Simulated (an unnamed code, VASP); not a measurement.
# HfSiO4: VASP beside the unnamed code

Contents of INCAR:

```
SYSTEM = HfSiO4
  ALGO = Normal
  EDIFF = 1E-6
  EDIFFG = -0.01
  ENCUT = 600
  GGA = PE
  IBRION = 2
  ISIF = 3
  ISMEAR = 0
  LASPH = .True.
  LCHARG = .False.
  LREAL = .False.
  LWAVE = .False.
  NELM = 80
  NSW = 100
  PREC = Accurate
  SIGMA = 0.02
```

KPOINTS

```
k-points
0
Gamma
  6 6 6
  0 0 0
```

Contents of POSCAR:

```
HfSiO4
1.0
    2.5731026597      1.4855815132      5.3546375808
   -2.5731026597      1.4855815132      5.3546375808
    0.0000000000     -2.9711630265      5.3546375808
Hf Si O
1 1 4
Direct
    0.5308743824      0.5308743824      0.5308743824
    0.8842702646      0.8842702646      0.8842702646
    0.0560978708      0.5332687731      0.0560978708
    0.5332687731      0.0560978708      0.0560978708
    0.0560978708      0.0560978708      0.5332687731
    0.4222765882      0.4222765882      0.4222765882
```

Input for the unnamed code:

```yaml
crystal:
  lattice:
    - [2.5731026597, 1.4855815132, 5.3546375808]
    - [-2.5731026597, 1.4855815132, 5.3546375808]
    - [0.0, -2.9711630265, 5.3546375808]
  atoms:
    - { symbol: Hf, position: [0.5308743824, 0.5308743824, 0.5308743824] }
    - { symbol: Si, position: [0.8842702646, 0.8842702646, 0.8842702646] }
    - { symbol: O, position: [0.0560978708, 0.5332687731, 0.0560978708] }
    - { symbol: O, position: [0.5332687731, 0.0560978708, 0.0560978708] }
    - { symbol: O, position: [0.0560978708, 0.0560978708, 0.5332687731] }
    - { symbol: O, position: [0.4222765882, 0.4222765882, 0.4222765882] }
basis:
  ecutwfc: 420
kpoints:
  mp_grid: { grid: [6, 6, 6] }
hamiltonian:
  xc: pbe
scf:
  occupations: { method: gaussian, width: 0.02 }
output:
  forces: true
  stress: true
  eigenvalues: true
  write_density: true
  write_potential: true
  elf: true
  volumetric_format: npy
relax:
  adjacent_minimum: "off"
  f_tol: 0.01
  max_steps: 80
  cell: { stress_tol: 0.05 }
```

Alike in both runs: task relaxation of cell and atoms; functional PBE; k mesh 6 × 6 × 6; occupations gaussian, width 0.02 eV; no spin polarisation.

|  | VASP | unnamed code |
| --- | --- | --- |
| version | VASP 6.6.1 | unnamed code |
| potentials or method | VASP PAW PBE potentials, release 64 (Hf_pv, Si, O) | scalar-relativistic, plane waves, PAW |
| plane-wave cutoff (eV) | 600 | 420 |
| valence electrons in the cell | 38 | 54 |

The unnamed code gave:

| Item | Value |
| --- | --- |
| gap on the k mesh at the Fermi level, each at its own relaxed structure (eV) | 3.38 |
| relaxed volume (Å³/atom) | 20.79 |
| relaxed length of the cell vector where the two differ most in proportion (Å) | 6.196 |

Q: Which values does VASP return?

A: gap on the k mesh at the Fermi level, each at its own relaxed structure (eV): 3.36; relaxed volume (Å³/atom): 20.15; relaxed length of the cell vector where the two differ most in proportion (Å): 6.068.

VASP's potentials hold 38 valence electrons a cell and the unnamed code's 54, so a difference there can come from the potentials and not from the codes.

Neither program's run includes spin-orbit coupling.

Run times:

|  | VASP | unnamed code |
| --- | --- | --- |
| wall time | not given | 154 s |
| run on | 1 core | 1 thread |
| processor | Intel Xeon Platinum 8259CL (Skylake/Cascade Lake) | Intel Xeon at 2.7 GHz |
| launch command | `mpirun -np 1 vasp_std > vasp.out` | `dft run input.yaml --threads 1 --pin off --max-ram 2560MiB --backend cpu --events-out ev --progress --plain --runs-dir out` |

Each run was timed once on a shared host, so it is rough. The unnamed code's time covers its whole relaxation, of 11 steps. The unnamed code was a development build.
